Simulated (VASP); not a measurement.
# Si4O in VASP: a series of runs

The runs below take Si4O through single point, with PBE+D3(BJ).

Everything below comes from runs of VASP 6.6.1. Logs are shortened: lines on timing, memory, paths and dates and some standing lists are left out, and cuts for length are marked.

### 1 The cell of the first run

The cell holds a slab with vacuum, 5 atoms: a = 3.833 Å, b = 3.833 Å, c = 21.203 Å, α = 90.00°, β = 90.00°, γ = 90.00°.

### 2 Single point, PBE+D3(BJ), collinear spin, ferromagnetic start

INCAR

```
SYSTEM = Si4O
ALGO = Normal ; DIPOL = 0.5 0.5 0.331
EDIFF = 1E-6 ; ENCUT = 520
GGA = PE ; GGA_COMPAT = .False.
IDIPOL = 3 ; ISIF = 2
ISMEAR = 0 ; ISPIN = 2
IVDW = 12 ; LASPH = .True.
LCHARG = .False. ; LDIPOL = .True.
LORBIT = 11 ; LREAL = .False.
LWAVE = .False. ; MAGMOM = 0 0 0 0 2
NBANDS = 23 ; NELM = 200
NELMDL = -8 ; PREC = Accurate
SIGMA = 0.05
```

KPOINTS

```
k-points
0
Gamma
  7 7 1
  0 0 0
```

POSCAR

```
Si4O
1.0
    3.8333442603      0.0000000000      0.0000000000
    0.0000000000      3.8333442603      0.0000000000
    0.0000000000      0.0000000000     21.2034818054
Si O
4 1
Direct
    0.0000000000      0.5000000000      0.1886482624
    0.0000000000      0.0000000000      0.2525666261
    0.5000000000      0.0000000000      0.3191936744
    0.5000000000      0.5000000000      0.3821769405
    0.5000000000      0.7500000000      0.5142307242
```

Potentials or basis: VASP PAW PBE potentials, release 64 (Si, O).

Launch:

```console
cat potpaw_PBE.64/Si/POTCAR potpaw_PBE.64/O/POTCAR > POTCAR
mpirun -np 1 vasp_std > vasp.out
```

OUTCAR:

```text
SYSTEM = Si4O
   EDIFF = 1E-6
   ENCUT = 520
   GGA = PE
   ISIF = 2
   ISMEAR = 0
   ISPIN = 2
   IVDW = 12
   LASPH = .True.
   LORBIT = 11
   LREAL = .False.
   NELM = 200
   NELMDL = -8
   PREC = Accurate
 IVDW          = 12

 ion  position               nearest neighbor table
   1  0.000  0.500  0.189-   2 2.35   2 2.35
   2  0.000  0.000  0.253-   1 2.35   1 2.35   3 2.38   3 2.38
   3  0.500  0.000  0.319-   4 2.34   4 2.34   2 2.38   2 2.38
   4  0.500  0.500  0.382-   3 2.34   3 2.34
   5  0.500  0.750  0.514-

  LATTYP: Found a simple tetragonal cell.
 ALAT       =     3.8333442603
 C/A-ratio  =     5.5313273125

  Lattice vectors:

 A1 = (   3.8333442603,   0.0000000000,   0.0000000000)
 A2 = (   0.0000000000,   3.8333442603,   0.0000000000)
 A3 = (   0.0000000000,   0.0000000000,  21.2034818054)

Analysis of symmetry for initial positions (statically):
=====================================================================
 Subroutine PRICEL returns:
 Original cell was already a primitive cell.

 Routine SETGRP: Setting up the symmetry group for a
 simple tetragonal supercell.

 Subroutine GETGRP returns: Found  2 space group operations
 (whereof  2 operations were pure point group operations)
 out of a pool of 16 trial point group operations.

The static configuration has the point symmetry C_1h.

Analysis of symmetry for dynamics (positions and initial velocities):
=====================================================================
 Subroutine PRICEL returns:
 Original cell was already a primitive cell.

 Routine SETGRP: Setting up the symmetry group for a
 simple tetragonal supercell.

 Subroutine GETGRP returns: Found  2 space group operations
 (whereof  2 operations were pure point group operations)
 out of a pool of 16 trial point group operations.

The dynamic configuration has the point symmetry C_1h.

Analysis of structural, dynamic, and magnetic symmetry:
=====================================================================
 Subroutine PRICEL returns:
 Original cell was already a primitive cell.

 Routine SETGRP: Setting up the symmetry group for a
 simple tetragonal supercell.

 Subroutine GETGRP returns: Found  2 space group operations
 (whereof  2 operations were pure point group operations)
 out of a pool of 16 trial point group operations.

The overall configuration has the point symmetry C_1h.

 Subroutine INISYM returns: Found  2 space group operations
 (whereof  2 operations are pure point group operations),
 and found     1 'primitive' translations

----------------------------------------------------------------------------------------

                                     Primitive cell

  volume of cell :     311.5752

  direct lattice vectors                    reciprocal lattice vectors
     3.833344260  0.000000000  0.000000000     0.260868822  0.000000000  0.000000000
     0.000000000  3.833344260  0.000000000     0.000000000  0.260868822  0.000000000
     0.000000000  0.000000000 21.203481805     0.000000000  0.000000000  0.047162066

  length of vectors
     3.833344260  3.833344260 21.203481805     0.260868822  0.260868822  0.047162066

  position of ions in fractional coordinates (direct lattice)
     0.000000000  0.500000000  0.188648262
     0.000000000  0.000000000  0.252566626
     0.500000000  0.000000000  0.319193674
     0.500000000  0.500000000  0.382176941
     0.500000000  0.750000000  0.514230724

  ion indices of the primitive-cell ions
   primitive index   ion index
                 1           1
                 2           2
                 3           3
                 4           4
                 5           5

----------------------------------------------------------------------------------------

 KPOINTS: k-points

Automatic generation of k-mesh.
 Grid dimensions read from file:
 generate k-points for:    7    7    1

 Generating k-lattice:

  Cartesian coordinates                     Fractional coordinates (reciprocal lattice)
     0.037266975  0.000000000  0.000000000     0.142857143  0.000000000  0.000000000
     0.000000000  0.037266975  0.000000000     0.000000000  0.142857143  0.000000000
     0.000000000  0.000000000  0.047162066     0.000000000  0.000000000  1.000000000

  Length of vectors
     0.037266975  0.037266975  0.047162066

  Shift w.r.t. Gamma in fractional coordinates (k-lattice)
     0.000000000  0.000000000  0.000000000

 Subroutine IBZKPT returns following result:
 ===========================================

 Found     16 irreducible k-points:

 Following reciprocal coordinates:
            Coordinates               Weight
  0.000000  0.000000  0.000000      1.000000
  0.142857  0.000000  0.000000      2.000000
  0.000000  0.142857  0.000000      2.000000
  0.285714  0.000000  0.000000      2.000000
  0.000000  0.285714  0.000000      2.000000
  0.428571  0.000000  0.000000      2.000000
[... 8 lines left out ...]
 -0.285714  0.428571  0.000000      4.000000
  0.428571  0.428571  0.000000      4.000000
   k-points           NKPTS =     16   k-points in BZ     NKDIM =     16   number of bands    NBANDS=     23
   number of dos      NEDOS =    301   number of ions     NIONS =      5
   total plane-waves  NPLWV = 144000
   dimension x,y,z NGX =    30 NGY =   30 NGZ =  160
   dimension x,y,z NGXF=    60 NGYF=   60 NGZF=  320
   ions per type =               4   1
   NGX,Y,Z   is equivalent  to a cutoff of  13.01, 13.01, 12.54 a.u.
   NGXF,Y,Z  is equivalent  to a cutoff of  26.02, 26.02, 25.09 a.u.
 SYSTEM =  Si4O
   PREC   = accura    normal or accurate (medium, high low for compatibility)
   ISTART =      0    job   : 0-new  1-cont  2-samecut
   ICHARG =      2    charge: 1-file 2-atom 10-const
   ISPIN  =      2    spin polarized calculation?
   LNONCOLLINEAR =      F non collinear calculations
   LSORBIT =      F    spin-orbit coupling
   LASPH  =      T    aspherical Exc in radial PAW
   ENCUT  =  520.0 eV  38.22 Ry    6.18 a.u.   7.13  7.13 39.42*2*pi/ulx,y,z
   NELM   =    200;   NELMIN=  2; NELMDL= -8     # of ELM steps
   EDIFF  = 0.1E-05   stopping-criterion for ELM
   LREAL  =      F    real-space projection
   EDIFFG = 0.1E-04   stopping-criterion for IOM
   NSW    =      0    number of steps for IOM
   IBRION =     -1    ionic relax: 0-MD 1-quasi-New 2-CG
   NFREE  =      0    steps in history (QN), initial steepest desc. (CG)
   ISIF   =      2    stress and relaxation
   ISYM   =      2    0-nonsym 1-usesym 2-fastsym
   POTIM  = 0.5000    time-step for ionic-motion
   TEBEG  =    0.0;   TEEND  =   0.0 temperature during run
   PSTRESS=    0.0 pullay stress
   NELECT =      22.0000    total number of electrons
   NUPDOWN=      -1.0000    fix difference up-down
   EMIN   =  10.00;   EMAX   =-10.00  energy-range for DOS
   EFERMI =   0.00;   METHOD = LEGACY
   ISMEAR =     0;   SIGMA  =   0.05  broadening in eV -4-tet -1-fermi 0-gaus
   EFERMI_NEDOS =   21; number of points for ismear=-14 and -15
   IALGO  =     38    algorithm
   IMIX   =      4    mixing-type and parameters
     AMIX     =   0.40;   BMIX     =  1.00
     AMIX_MAG =   1.60;   BMIX_MAG =  1.00
  volume/ion in A,a.u.               =      62.32       420.52
  Fermi-wavevector in a.u.,A,eV,Ry     =   0.676646  1.278675  6.229423  0.457850
  Thomas-Fermi vector in A             =   1.754020
   LORBIT       =     11    0 simple, 1 ext, 2 COOP (PROOUT), +10 PAW based schemes
   GGA     = PE    functional components
   LHFCALC =     F    Hartree Fock is set to
   AEXX    =    0.0000 exact exchange contribution
   IVDW    =    12    specifies the selected vdW correction
   LEPSILON=     F    determine dielectric tensor
   LRPA    =     F    only Hartree local field effects (RPA)
 spin polarized calculation
 Gauss-broadening in eV      SIGMA  =   0.05
  energy-cutoff  :      520.00
  volume of cell :      311.58
 maximum number of plane-waves:      8422
 NGX is ok and might be reduce to    30

 dipolmoment           0.000000      0.000000     -0.000018 electrons x Angstroem

 number of electron      22.0000007 magnetization       1.8790694

 dipolmoment           0.000000      0.000000      0.176501 electrons x Angstroem

 Free energy of the ion-electron system (eV)
  ---------------------------------------------------
  ext. energy  EPLUGINS =         0.00000000
  ---------------------------------------------------
  free energy    TOTEN  =       -20.39819788 eV

  energy without entropy =      -20.38977481  energy(sigma->0) =      -20.39398634

 E-fermi :  -3.0190     XC(G=0):  -3.8272

 val. band max:       -3.0262379275   @ k =  -0.1429   0.4286   0.0000
 cond. band min:      -3.0062722046   @ k =   0.2857   0.0000   0.0000
 fundamental gap:      0.0199657228
 Fermi energy:        -3.0189745663

 spin component 1

 k-point     1 :       0.0000    0.0000    0.0000
  band No.  band energies     occupation
      1     -20.7201      1.00000
      2     -13.9716      1.00000
      3     -11.8203      1.00000
      4      -8.4909      1.00000
      5      -6.0182      1.00000
      6      -5.7995      1.00000
[... 15 lines left out ...]
     22       3.7257      0.00000
     23       4.3907      0.00000

 k-point     2 :       0.1429    0.0000    0.0000
  band No.  band energies     occupation
      1     -20.7157      1.00000
      2     -13.8108      1.00000
      3     -11.7700      1.00000
      4      -8.3978      1.00000
      5      -6.0994      1.00000
      6      -5.9812      1.00000
[... 15 lines left out ...]
     22       3.8247      0.00000
     23       3.9806      0.00000
[... 336 lines left out ...]
     22       4.6853      0.00000
     23       5.5062      0.00000

 k-point    16 :       0.4286    0.4286    0.0000
  band No.  band energies     occupation
      1     -20.6752      1.00000
      2     -11.2128      1.00000
      3     -10.3968      1.00000
      4      -9.6376      1.00000
      5      -9.1599      1.00000
      6      -6.2959      1.00000
[... 15 lines left out ...]
     22       5.6382      0.00000
     23       6.1056      0.00000
 Fermi energy:        -3.0189745663

 spin component 2

 k-point     1 :       0.0000    0.0000    0.0000
  band No.  band energies     occupation
      1     -17.7943      1.00000
      2     -13.9445      1.00000
      3     -11.7874      1.00000
      4      -8.4504      1.00000
      5      -5.0084      1.00000
      6      -4.7952      1.00000
[... 15 lines left out ...]
     22       3.7881      0.00000
     23       4.4326      0.00000

 k-point     2 :       0.1429    0.0000    0.0000
  band No.  band energies     occupation
      1     -17.7880      1.00000
      2     -13.7834      1.00000
      3     -11.7378      1.00000
      4      -8.3582      1.00000
      5      -6.0108      1.00000
      6      -4.8939      1.00000
[... 15 lines left out ...]
     22       3.8848      0.00000
     23       4.0687      0.00000
[... 336 lines left out ...]
     22       4.6951      0.00000
     23       5.5652      0.00000

 k-point    16 :       0.4286    0.4286    0.0000
  band No.  band energies     occupation
      1     -17.7314      1.00000
      2     -11.1915      1.00000
      3     -10.3711      1.00000
      4      -9.5820      1.00000
      5      -9.1463      1.00000
      6      -6.2225      1.00000
[... 15 lines left out ...]
     22       5.7038      0.00000
     23       6.1312      0.00000

------------------------ aborting loop because EDIFF is reached ----------------------------------------

 vacuum level on the upper side and lower side of the slab       (xc-potential included)         1.008        -1.061

 Edisp (eV)   -0.97881

 E8    (eV) :    -0.4179

  FORCE on cell =-STRESS in cart. coord.  units (eV):
  Direction    XX          YY          ZZ          XY          YZ          ZX
  --------------------------------------------------------------------------------------
  -------------------------------------------------------------------------------------
  Total      -4.27829    -1.19703    -3.04921     0.00000    -0.89679     0.00000
  in kB     -21.99977    -6.15536   -15.67959     0.00000    -4.61144     0.00000
  external pressure =      -14.61 kB  Pullay stress =        0.00 kB

 VOLUME and BASIS-vectors are now :
 -----------------------------------------------------------------------------
  energy-cutoff  :      520.00
  volume of cell :      311.58
      direct lattice vectors                 reciprocal lattice vectors
     3.833344260  0.000000000  0.000000000     0.260868822  0.000000000  0.000000000
     0.000000000  3.833344260  0.000000000     0.000000000  0.260868822  0.000000000
     0.000000000  0.000000000 21.203481805     0.000000000  0.000000000  0.047162066

 POSITION                                       TOTAL-FORCE (eV/Angst)
 -----------------------------------------------------------------------------------
      0.00000      1.91667      4.00000         0.000000      0.043081     -0.038383
      0.00000      0.00000      5.35529         0.000000      0.030668      0.163417
      1.91667      0.00000      6.76802         0.000000     -0.122142      0.066917
      1.91667      1.91667      8.10348         0.000000      0.333686      0.750593
      1.91667      2.87501     10.90348         0.000000     -0.285292     -0.942544
 -----------------------------------------------------------------------------------
    total drift:                                0.000000      0.000061     -0.000270

  FREE ENERGIE OF THE ION-ELECTRON SYSTEM (eV)
  ---------------------------------------------------
  free  energy   TOTEN  =       -21.3770032364 eV

  energy  without entropy=      -21.3685801625  energy(sigma->0) =      -21.37279170

 vacuum level on the upper side and lower side of the slab         4.601         2.451

 total charge

# of ion       s       p       d       tot
------------------------------------------
    1        0.865   0.721   0.000   1.585
    2        0.776   0.892   0.000   1.669
    3        0.777   0.895   0.000   1.672
    4        0.858   0.697   0.000   1.555
    5        1.621   2.955   0.000   4.576
--------------------------------------------------
tot          4.896   6.160   0.000  11.056

 magnetization (x)

# of ion       s       p       d       tot
------------------------------------------
    1        0.000  -0.006   0.000  -0.006
    2        0.002   0.001   0.000   0.003
    3        0.004   0.006   0.000   0.010
    4        0.018   0.029   0.000   0.047
    5        0.014   1.380   0.000   1.395
--------------------------------------------------
tot          0.038   1.410   0.000   1.448
```

Run time: 12 min. Hardware: 1 thread of Oxide Virtual Turin-like, shared host; peak memory 0.55 GiB.

Results:

* Free energy: -21.3770 eV
* Largest force: 0.985 eV/Å
* Net moment: 1.88 μB per cell
* Site moments: Si -0.01, +0.00, +0.01, +0.05; O +1.40 μB
* Valence electrons inside the program's atomic spheres: Si 1.58, 1.67, 1.55 (each value once); O 4.58
* Dispersion energy per atom: -0.196 eV

Forces in eV/Å, atoms in the order of the input:
```
Si   0.000  0.043 -0.038
Si   0.000  0.031  0.163
Si   0.000 -0.122  0.067
Si   0.000  0.334  0.751
O    0.000 -0.285 -0.943
```

### 3 Single point, PBE+D3(BJ), collinear spin, ferromagnetic start

INCAR

```
ALGO     = Normal         # electronic algorithm
DIPOL    = 0.5 0.5 0.331
EDIFF    = 1E-6           # SCF threshold, eV
ENCUT    = 520            # plane-wave cutoff, eV
GGA      = PE             # functional
GGA_COMPAT= F            
IDIPOL   = 3            
ISIF     = 2              # what is computed and relaxed
ISMEAR   = 0              # smearing method
ISPIN    = 2              # spin polarisation
IVDW     = 12             # dispersion correction
LASPH    = T              # aspherical terms in the spheres
LCHARG   = F              # write CHGCAR
LDIPOL   = T            
LORBIT   = 11             # projections on sites
LREAL    = F              # projectors in reciprocal space
LWAVE    = F              # write WAVECAR
MAGMOM   = 0 0 0 0 2      # initial moments
NBANDS   = 23             # bands
NELM     = 200            # most SCF steps
NELMDL   = -8           
PREC     = Accurate       # precision mode
SIGMA    = 0.05           # smearing width, eV
```

KPOINTS

```
k-points
0
Gamma
  7 7 1
```

POSCAR: that of step 2 with these lines changed.

```diff
@@ -12,2 +12,2 @@
     0.5000000000      0.5000000000      0.3821769405
-    0.5000000000      0.7500000000      0.5142307242
+    0.7500000000      0.5000000000      0.5142307242
```

Potentials or basis: VASP PAW PBE potentials, release 64 (Si, O).

Launch:

```console
cat potpaw_PBE.64/Si/POTCAR potpaw_PBE.64/O/POTCAR > POTCAR
mpirun -np 1 vasp_std > vasp.out
```

OUTCAR:

```text
EDIFF = 1E-6
   ENCUT = 520
   GGA = PE
   ISIF = 2
   ISMEAR = 0
   ISPIN = 2
   IVDW = 12
   LASPH = T
   LORBIT = 11
   LREAL = F
   NELM = 200
   NELMDL = -8
   PREC = Accurate
 IVDW          = 12

 ion  position               nearest neighbor table
   1  0.000  0.500  0.189-   2 2.35   2 2.35
   2  0.000  0.000  0.253-   1 2.35   1 2.35   3 2.38   3 2.38
   3  0.500  0.000  0.319-   4 2.34   4 2.34   2 2.38   2 2.38
   4  0.500  0.500  0.382-   3 2.34   3 2.34
   5  0.750  0.500  0.514-
[... 1067 lines left out ...]
     0.000000000  3.833344260  0.000000000     0.000000000  0.260868822  0.000000000
     0.000000000  0.000000000 21.203481805     0.000000000  0.000000000  0.047162066

 POSITION                                       TOTAL-FORCE (eV/Angst)
 -----------------------------------------------------------------------------------
      0.00000      1.91667      4.00000         0.003777      0.000000     -0.058784
      0.00000      0.00000      5.35529         0.030542      0.000000      0.176656
      1.91667      0.00000      6.76802         0.099673      0.000000      0.091214
      1.91667      1.91667      8.10348         0.104695      0.000000      0.883920
      2.87501      1.91667     10.90348        -0.238688      0.000000     -1.093006
 -----------------------------------------------------------------------------------
    total drift:                               -0.000060     -0.000000     -0.000250

  FREE ENERGIE OF THE ION-ELECTRON SYSTEM (eV)
  ---------------------------------------------------
  free  energy   TOTEN  =       -21.4226274382 eV

  energy  without entropy=      -21.4175406335  energy(sigma->0) =      -21.42008404

 vacuum level on the upper side and lower side of the slab         4.570         2.378

 total charge

# of ion       s       p       d       tot
------------------------------------------
    1        0.865   0.720   0.000   1.586
    2        0.777   0.892   0.000   1.668
    3        0.777   0.895   0.000   1.671
    4        0.857   0.696   0.000   1.553
    5        1.621   2.953   0.000   4.574
--------------------------------------------------
tot          4.897   6.156   0.000  11.053

 magnetization (x)

# of ion       s       p       d       tot
------------------------------------------
    1       -0.002  -0.019   0.000  -0.021
    2        0.002  -0.005   0.000  -0.003
    3        0.004   0.000   0.000   0.005
    4        0.016   0.011   0.000   0.027
    5        0.014   1.373   0.000   1.387
--------------------------------------------------
tot          0.034   1.360   0.000   1.394
```

stdout:

```text
POSCAR found type information on POSCAR SiO
 POSCAR found :  2 types and       5 ions
 scaLAPACK will be used
 LDA part: xc-table for (Slater+PW92), standard interpolation
 POSCAR, INCAR and KPOINTS ok, starting setup
 FFT: planning ... GRIDC
 FFT: planning ... GRID_SOFT
 FFT: planning ... GRID
 WAVECAR not read
 entering main loop
```

Wall time 11 min (1 thread of Oxide Virtual Turin-like, shared host); peak memory 0.56 GiB.

Results:

| Quantity | Value |
| --- | --- |
| Free energy | -21.4226 eV |
| Largest force | 1.119 eV/Å |
| Net moment | 1.73 μB per cell |
| Site moments | Si -0.02, -0.00, +0.01, +0.03; O +1.39 μB |
| Valence electrons inside the program's atomic spheres | Si 1.59, 1.67, 1.55 (each value once); O 4.57 |
| Dispersion energy per atom | -0.196 eV |

Forces on the atoms (eV/Å):
```
Si   0.004  0.000 -0.059
Si   0.031  0.000  0.177
Si   0.100  0.000  0.091
Si   0.105  0.000  0.884
O   -0.239  0.000 -1.093
```

Levels at points of the mesh, in eV from the Fermi level:
Spin up:
```tsv
k point	band 10	band 11	band 12	band 13	band 14	band 15
(0.00, 0.00, 0.00)	-1.28	-0.63	0.60	1.29	1.78	1.95
```
Spin down:
```tsv
k point	band 7	band 8	band 9	band 10	band 11	band 12	band 13	band 14
(0.00, 0.00, 0.00)	-1.75	-0.63	-0.45	0.33	0.41	0.81	1.32	1.79
```
